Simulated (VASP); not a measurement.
Crystal: Pb.

```
Pb
1.0
     0.00000    2.52100    2.52100
     2.52100    0.00000    2.52100
     2.52100    2.52100    0.00000
Pb
1
Cartesian
  0.0000 0.0000 0.0000
```

```yaml
Program: VASP 6.6.1
Task: relaxation of cell and atoms
Functional: PBEsol
Potentials_or_basis: VASP PAW PBE potentials, release 64 (Pb_d)
Cutoff: 500 eV
k_mesh: 14 × 14 × 14
Occupations: gaussian, width 0.1 eV
Spin: no spin polarisation
```

At the start: pressure -2.7 GPa; volume 32.04 Å³/atom.

Where does the relaxation end?

Over 3 steps the energy falls by 18.2 meV/atom and the volume is 30.00 Å³/atom (-6.4 %); space group Fm-3m (No. 225, to 0.1 Å) before and after.

The path:
```tsv
step	energy change (eV)	largest force (eV/Å)	pressure (GPa)	volume (Å³)
1	0.0000	0.0000	-2.67	32.04
2	-0.0175	0.0000	0.62	29.63
3	-0.0182	0.0000	0.00	30.00
```

Final structure:
```
CELL_PARAMETERS angstrom
0.00000 2.46615 2.46615
2.46615 0.00000 2.46615
2.46615 2.46615 0.00000
ATOMIC_POSITIONS crystal
Pb 0.00000 0.00000 0.00000
```

Caveat: the PAW data sets were made with another functional, which shifts forces and pressure a little.

Timing: the PBEsol cell relaxation behind this took 72 s on one MPI rank of Intel Xeon 8481C. Launch command: `mpirun -np 1 vasp_std > vasp.out`. The host was shared, so the time is rough.
